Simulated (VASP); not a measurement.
# Mo (Im-3m) in VASP: notebook, part 2 of 3

VASP 6.6.1. The steps go on from the part before.

### Step 4. Electric field gradients, PBE

This run uses another cell than the first one, of 15.78 Å³/atom, 1.042 times its volume.

INCAR

```
PREC     = Accurate       # precision mode
ENCUT    = 520            # plane-wave cutoff, eV
EDIFF    = 1E-8           # SCF threshold, eV
ISMEAR   = -1             # smearing method
SIGMA    = 0.03           # smearing width, eV
LREAL    = False          # projectors in reciprocal space
LASPH    = True           # aspherical terms in the spheres
NELM     = 60             # most SCF steps
ALGO     = Normal         # electronic algorithm
ISIF     = 2              # what is computed and relaxed
LWAVE    = False          # write WAVECAR
LCHARG   = False          # write CHGCAR
GGA      = PE             # functional
LEFG     = True         
NBANDS   = 13             # bands
```

KPOINTS

```
Automatic mesh
0
Gamma
  16 16 16
```

POSCAR

```
Mo
1.0
   -1.5800170238      1.5800170238      1.5800170238
    1.5800170238     -1.5800170238      1.5800170238
    1.5800170238      1.5800170238     -1.5800170238
Mo
1
Direct
    0.0000000000      0.0000000000      0.0000000000
```

Potentials or basis: VASP PAW PBE potentials, release 64 (Mo_sv).

Command:

```sh
$ cat potpaw_PBE.64/Mo_sv/POTCAR > POTCAR
$ mpirun -np 1 vasp_std > vasp.out
```

OUTCAR:

```text
PREC = Accurate
   ENCUT = 520
   EDIFF = 1E-8
   ISMEAR = -1
   LREAL = False
   LASPH = True
   NELM = 60
   ISIF = 2
   GGA = PE

 ion  position               nearest neighbor table
   1  0.000  0.000  0.000-

  LATTYP: Found a body centered cubic cell.
 ALAT       =     3.1600340476

  Lattice vectors:

 A1 = (  -1.5800170238,   1.5800170238,   1.5800170238)
 A2 = (   1.5800170238,  -1.5800170238,   1.5800170238)
 A3 = (   1.5800170238,   1.5800170238,  -1.5800170238)

Analysis of symmetry for initial positions (statically):
=====================================================================
 Subroutine PRICEL returns:
 Original cell was already a primitive cell.

 Routine SETGRP: Setting up the symmetry group for a
 body centered cubic supercell.

 Subroutine GETGRP returns: Found 48 space group operations
[... 563 lines left out ...]
  external PRESSURE =       5.1132380 kB  Pullay stress =       0.0000000 kB

 VOLUME and BASIS-vectors are now :
 -----------------------------------------------------------------------------
  energy-cutoff  :      520.00
  volume of cell :       15.78
      direct lattice vectors                 reciprocal lattice vectors
    -1.580017024  1.580017024  1.580017024     0.000000000  0.316452287  0.316452287
     1.580017024 -1.580017024  1.580017024     0.316452287  0.000000000  0.316452287
     1.580017024  1.580017024 -1.580017024     0.316452287  0.316452287  0.000000000

 POSITION                                       TOTAL-FORCE (eV/Angst)
 -----------------------------------------------------------------------------------
      0.00000      0.00000      0.00000        -0.000000     -0.000000      0.000000
 -----------------------------------------------------------------------------------
    total drift:                                0.000000     -0.000000      0.000000

  FREE ENERGIE OF THE ION-ELECTRON SYSTEM (eV)
  ---------------------------------------------------
  free  energy   TOTEN  =       -10.9408716731 eV

  energy  without entropy=      -10.9397332440  energy(sigma->0) =      -10.94030246

 Electric field gradients (V/A^2)
---------------------------------------------------------------------
 ion       V_xx      V_yy      V_zz      V_xy      V_xz      V_yz
---------------------------------------------------------------------
   1      -0.000     0.000    -0.000    -0.000    -0.000    -0.000
---------------------------------------------------------------------

 Electric field gradients after diagonalization (V/A^2)
 (convention: |V_zz| > |V_xx| > |V_yy|)
----------------------------------------------------------------------
 ion       V_xx      V_yy      V_zz     asymmetry (V_yy - V_xx)/ V_zz
----------------------------------------------------------------------
   1       0.000     0.000    -0.001       0.000
----------------------------------------------------------------------

           NMR quadrupolar parameters

 Cq : quadrupolar parameter    Cq=e*Q*V_zz/h
 eta: asymmetry parameters     (V_yy - V_xx)/ V_zz
 Q  : nuclear electric quadrupole moment in mb (millibarn)
----------------------------------------------------------------------
 ion       Cq(MHz)       eta       Q (mb)
----------------------------------------------------------------------
   1      -0.000       0.000       1.000
----------------------------------------------------------------------
```

OSZICAR:

```text
N       E                     dE             d eps       ncg     rms          rms(c)
DAV:   1     0.921638108408E+02    0.92164E+02   -0.79849E+03  3831   0.110E+03
DAV:   2    -0.104698823154E+02   -0.10263E+03   -0.98740E+02  4345   0.310E+02
DAV:   3    -0.116047690237E+02   -0.11349E+01   -0.11323E+01  4253   0.327E+01
DAV:   4    -0.116073639112E+02   -0.25949E-02   -0.25948E-02  4200   0.189E+00
DAV:   5    -0.116073812681E+02   -0.17357E-04   -0.17356E-04  4285   0.137E-01    0.144E+01
DAV:   6    -0.110209697801E+02    0.58641E+00   -0.73077E-01  3875   0.105E+01    0.385E+00
DAV:   7    -0.109442924990E+02    0.76677E-01   -0.13920E-01  4195   0.436E+00    0.956E-01
DAV:   8    -0.109407959205E+02    0.34966E-02   -0.41569E-03  3910   0.818E-01    0.177E-01
DAV:   9    -0.109408635115E+02   -0.67591E-04   -0.10630E-04  4395   0.129E-01    0.748E-02
DAV:  10    -0.109408716600E+02   -0.81485E-05   -0.13666E-05  3915   0.439E-02    0.513E-03
DAV:  11    -0.109408718584E+02   -0.19831E-06   -0.13238E-07  4430   0.393E-03    0.108E-03
DAV:  12    -0.109408716484E+02    0.20996E-06   -0.72529E-09  2575   0.104E-03    0.126E-04
DAV:  13    -0.109408716684E+02   -0.19997E-07   -0.32507E-10  2045   0.237E-04    0.170E-05
DAV:  14    -0.109408716731E+02   -0.46593E-08   -0.45770E-11  1960   0.886E-05
   1 F= -.10940872E+02 E0= -.10940302E+02  d E =-.113843E-02
```

stdout:

```text
POSCAR found type information on POSCAR Mo
 POSCAR found :  1 types and       1 ions
 scaLAPACK will be used
 LDA part: xc-table for (Slater+PW92), standard interpolation
 POSCAR, INCAR and KPOINTS ok, starting setup
 FFT: planning ... GRIDC
 FFT: planning ... GRID_SOFT
 FFT: planning ... GRID
 WAVECAR not read
 entering main loop
ion   1
```

It took 14 s on 1 thread of Intel Xeon Platinum 8488C (Sapphire Rapids), shared host; peak memory 0.14 GiB.

Results:

| Item | Value |
| --- | --- |
| Free energy | -10.9409 eV |
| Pressure | 0.5 GPa |
| Band gap on the k mesh | zero (band 7 reaches 16.38 eV, above the bottom of band 8 at 11.10 eV) |

Caveat: without QUAD_EFG the Cq values of the log hold for a quadrupole moment of 1 mb, not for the nuclei.

### Step 5. Electric field gradients, PBE

This run uses another cell than the first one, of 15.78 Å³/atom, 1.042 times its volume.

INCAR

```
SYSTEM = Mo
ALGO     = Normal         ! electronic algorithm
EDIFF    = 1E-8           ! SCF threshold, eV
ENCUT    = 520            ! plane-wave cutoff, eV
GGA      = PE             ! functional
ISIF     = 2              ! what is computed and relaxed
ISMEAR   = -1             ! smearing method
LASPH    = .TRUE.         ! aspherical terms in the spheres
LCHARG   = .FALSE.        ! write CHGCAR
LEFG     = .TRUE.       
LREAL    = .FALSE.        ! projectors in reciprocal space
LWAVE    = .FALSE.        ! write WAVECAR
NBANDS   = 13             ! bands
NELM     = 80             ! most SCF steps
PREC     = Accurate       ! precision mode
SIGMA    = 0.03           ! smearing width, eV
```

KPOINTS

```
k-points
0
G
  16 16 16
  0 0 0
```

POSCAR is that of step 4.

Potentials or basis: VASP PAW PBE potentials, release 64 (Mo_sv).

Command:

```sh
$ cat potpaw_PBE.64/Mo_sv/POTCAR > POTCAR
$ mpirun -np 1 vasp_std > vasp.out
```

OUTCAR:

```text
SYSTEM = Mo
   EDIFF = 1E-8
   ENCUT = 520
   GGA = PE
   ISIF = 2
   ISMEAR = -1
   LASPH = .TRUE.
   LREAL = .FALSE.
   NELM = 80
   PREC = Accurate

 ion  position               nearest neighbor table
   1  0.000  0.000  0.000-

  LATTYP: Found a body centered cubic cell.
 ALAT       =     3.1600340476

  Lattice vectors:

 A1 = (  -1.5800170238,   1.5800170238,   1.5800170238)
 A2 = (   1.5800170238,  -1.5800170238,   1.5800170238)
 A3 = (   1.5800170238,   1.5800170238,  -1.5800170238)

Analysis of symmetry for initial positions (statically):
=====================================================================
 Subroutine PRICEL returns:
 Original cell was already a primitive cell.

 Routine SETGRP: Setting up the symmetry group for a
 body centered cubic supercell.

 Subroutine GETGRP returns: Found 48 space group operations
 (whereof 48 operations were pure point group operations)
 out of a pool of 48 trial point group operations.

The static configuration has the point symmetry O_h .

Analysis of symmetry for dynamics (positions and initial velocities):
=====================================================================
 Subroutine PRICEL returns:
 Original cell was already a primitive cell.

 Routine SETGRP: Setting up the symmetry group for a
 body centered cubic supercell.

 Subroutine GETGRP returns: Found 48 space group operations
 (whereof 48 operations were pure point group operations)
 out of a pool of 48 trial point group operations.

The dynamic configuration has the point symmetry O_h .

 Subroutine INISYM returns: Found 48 space group operations
 (whereof 48 operations are pure point group operations),
 and found     1 'primitive' translations

----------------------------------------------------------------------------------------

                                     Primitive cell

  volume of cell :      15.7778

  direct lattice vectors                    reciprocal lattice vectors
    -1.580017024  1.580017024  1.580017024     0.000000000  0.316452287  0.316452287
     1.580017024 -1.580017024  1.580017024     0.316452287  0.000000000  0.316452287
     1.580017024  1.580017024 -1.580017024     0.316452287  0.316452287  0.000000000

  length of vectors
     2.736669762  2.736669762  2.736669762     0.447531116  0.447531116  0.447531116

  position of ions in fractional coordinates (direct lattice)
     0.000000000  0.000000000  0.000000000

  ion indices of the primitive-cell ions
   primitive index   ion index
                 1           1

----------------------------------------------------------------------------------------

 KPOINTS: k-points

Automatic generation of k-mesh.
 Grid dimensions read from file:
 generate k-points for:   16   16   16

 Generating k-lattice:

[... 60 lines left out ...]
   NELM   =     80;   NELMIN=  2; NELMDL= -5     # of ELM steps
   EDIFF  = 0.1E-07   stopping-criterion for ELM
   LREAL  =      F    real-space projection
   EDIFFG = 0.1E-06   stopping-criterion for IOM
   NSW    =      0    number of steps for IOM
   IBRION =     -1    ionic relax: 0-MD 1-quasi-New 2-CG
   NFREE  =      0    steps in history (QN), initial steepest desc. (CG)
   ISIF   =      2    stress and relaxation
   ISYM   =      2    0-nonsym 1-usesym 2-fastsym
   POTIM  = 0.5000    time-step for ionic-motion
   TEBEG  =    0.0;   TEEND  =   0.0 temperature during run
   PSTRESS=    0.0 pullay stress
   NELECT =      14.0000    total number of electrons
   NUPDOWN=      -1.0000    fix difference up-down
   EMIN   =  10.00;   EMAX   =-10.00  energy-range for DOS
   EFERMI =   0.00;   METHOD = LEGACY
   ISMEAR =    -1;   SIGMA  =   0.03  broadening in eV -4-tet -1-fermi 0-gaus
   EFERMI_NEDOS =   21; number of points for ismear=-14 and -15
   IALGO  =     38    algorithm
   IMIX   =      4    mixing-type and parameters
     AMIX     =   0.40;   BMIX     =  1.00
     AMIX_MAG =   1.60;   BMIX_MAG =  1.00
  volume/ion in A,a.u.               =      15.78       106.47
  Fermi-wavevector in a.u.,A,eV,Ry     =   1.573146  2.972815 33.671547  2.474789
  Thomas-Fermi vector in A             =   2.674474
   LORBIT       =      0    0 simple, 1 ext, 2 COOP (PROOUT), +10 PAW based schemes
   GGA     = PE    functional components
[... 5 lines left out ...]
 non-spin polarized calculation
  energy-cutoff  :      520.00
  volume of cell :       15.78
 maximum number of plane-waves:       438
   NGX = 11   NGY = 11   NGZ = 11

 number of electron      14.0000004 magnetization

 Free energy of the ion-electron system (eV)
  ---------------------------------------------------
  ext. energy  EPLUGINS =         0.00000000
  ---------------------------------------------------
  free energy    TOTEN  =       -10.94087167 eV

  energy without entropy =      -10.93973324  energy(sigma->0) =      -10.94030246

 E-fermi :  12.4468     XC(G=0): -13.3369

 val. band max:       12.4339772210   @ k =  -0.1875   0.1875   0.0625
 cond. band min:      12.4936468437   @ k =   0.1875   0.0000   0.0000
 fundamental gap:      0.0596696228
 Fermi energy:        12.4468306889

 k-point     1 :       0.0000    0.0000    0.0000
  band No.  band energies     occupation
      1     -48.8278      2.00000
      2     -22.1157      2.00000
      3     -22.1157      2.00000
      4     -22.1157      2.00000
      5       5.2394      2.00000
      6      11.1027      2.00000
      7      11.1027      2.00000
      8      11.1027      2.00000
      9      14.0935      0.00000
     10      14.0935      0.00000
     11      27.2618      0.00000
     12      27.2618      0.00000
     13      27.2618      0.00000
[... 354 lines left out ...]
  band No.  band energies     occupation
      1     -48.6027      2.00000
      2     -23.1824      2.00000
      3     -22.5573      2.00000
      4     -22.2333      2.00000
      5       8.3046      2.00000
      6       9.5666      2.00000
      7      10.6482      2.00000
      8      13.5298      0.00000
      9      14.8376      0.00000
     10      17.0160      0.00000
     11      25.5840      0.00000
     12      27.0466      0.00000
     13      29.9374      0.00000

 [... further k-points ...]
[... 5 lines left out ...]
  --------------------------------------------------------------------------------------
  -------------------------------------------------------------------------------------
  Total        0.0503536      0.0503536      0.0503536     -0.0000000     -0.0000000      0.0000000
  in kB        5.1132380      5.1132380      5.1132380     -0.0000000     -0.0000000      0.0000000
  external PRESSURE =       5.1132380 kB  Pullay stress =       0.0000000 kB

 VOLUME and BASIS-vectors are now :
 -----------------------------------------------------------------------------
  energy-cutoff  :      520.00
  volume of cell :       15.78
      direct lattice vectors                 reciprocal lattice vectors
    -1.580017024  1.580017024  1.580017024     0.000000000  0.316452287  0.316452287
     1.580017024 -1.580017024  1.580017024     0.316452287  0.000000000  0.316452287
     1.580017024  1.580017024 -1.580017024     0.316452287  0.316452287  0.000000000

 POSITION                                       TOTAL-FORCE (eV/Angst)
 -----------------------------------------------------------------------------------
      0.00000      0.00000      0.00000        -0.000000     -0.000000      0.000000
 -----------------------------------------------------------------------------------
    total drift:                                0.000000     -0.000000      0.000000

  FREE ENERGIE OF THE ION-ELECTRON SYSTEM (eV)
  ---------------------------------------------------
  free  energy   TOTEN  =       -10.9408716731 eV

  energy  without entropy=      -10.9397332440  energy(sigma->0) =      -10.94030246

 Electric field gradients (V/A^2)
---------------------------------------------------------------------
 ion       V_xx      V_yy      V_zz      V_xy      V_xz      V_yz
---------------------------------------------------------------------
   1      -0.000     0.000    -0.000    -0.000    -0.000    -0.000
---------------------------------------------------------------------

 Electric field gradients after diagonalization (V/A^2)
 (convention: |V_zz| > |V_xx| > |V_yy|)
----------------------------------------------------------------------
 ion       V_xx      V_yy      V_zz     asymmetry (V_yy - V_xx)/ V_zz
----------------------------------------------------------------------
   1       0.000     0.000    -0.001       0.000
----------------------------------------------------------------------

           NMR quadrupolar parameters

 Cq : quadrupolar parameter    Cq=e*Q*V_zz/h
 eta: asymmetry parameters     (V_yy - V_xx)/ V_zz
 Q  : nuclear electric quadrupole moment in mb (millibarn)
----------------------------------------------------------------------
 ion       Cq(MHz)       eta       Q (mb)
----------------------------------------------------------------------
   1      -0.000       0.000       1.000
----------------------------------------------------------------------
```

Run time: 14 s. Hardware: 1 thread of Intel Xeon Platinum 8488C (Sapphire Rapids), shared host; peak memory 0.14 GiB.

Results:

```
Free energy            : -10.9409 eV
Pressure               : 0.5 GPa
Band gap on the k mesh : zero (band 7 reaches 16.38 eV, above the bottom of band 8 at 11.10 eV)
```

Levels at points of the mesh, in eV from the Fermi level:
| k point | band 3 | band 4 | band 5 | band 6 | band 7 | band 8 | band 9 | band 10 | band 11 | band 12 |
| --- | --- | --- | --- | --- | --- | --- | --- | --- | --- | --- |
| (0.00, 0.00, 0.00) | -34.56 | -34.56 | -7.21 | -1.34 | -1.34 | -1.34 | 1.65 | 1.65 | 14.81 | 14.81 |
| (0.50, 0.00, 0.00) | -35.00 | -34.57 | -5.27 | -3.36 | 1.59 | 1.67 | 2.29 | 4.68 | 11.50 | 11.94 |
| (0.50, 0.50, 0.50) | -35.50 | -35.50 | -5.37 | -5.37 | 3.93 | 3.93 | 3.93 | 8.99 | 8.99 | 8.99 |

Caveat: without QUAD_EFG the Cq values of the log hold for a quadrupole moment of 1 mb, not for the nuclei.

(Part 2 of 3 ends here.)
